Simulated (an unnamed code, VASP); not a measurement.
## Ir in VASP and in the unnamed code

```
CELL_PARAMETERS angstrom
0.00000 1.90583 1.90583
1.90583 0.00000 1.90583
1.90583 1.90583 0.00000
ATOMIC_POSITIONS crystal
Ir 0.00000 0.00000 0.00000
```

Alike in both runs: functional LDA; k mesh 14 × 14 × 14; occupations fermi-dirac, width 0.05 eV; collinear spin.

The unnamed code relaxed the structure, and its values are those at the end. VASP's run is a single point on that final structure, the one shown.

|  | VASP | unnamed code |
| --- | --- | --- |
| version | VASP 6.6.1 | unnamed code |
| potentials or method | VASP PAW LDA potentials, release 64 (Ir), cutoff 520 eV | plane waves (420 eV) with PAW, scalar-relativistic |
| valence electrons in the cell | 9 | 17 |

```tsv
	VASP	unnamed code	unnamed code less VASP
pressure (GPa)	2.7	0.0	-2.61
net moment per atom (μB)	0.00	0.00	0.000
```

LDA's correlation is that of Perdew and Zunger in VASP and of Perdew and Wang (1992) in the unnamed code. VASP's potentials hold 9 valence electrons a cell and the unnamed code's 17, so a difference there can come from the potentials and not from the codes. The unnamed code's warnings: seeded moment not kept.

Neither program's run includes spin-orbit coupling.
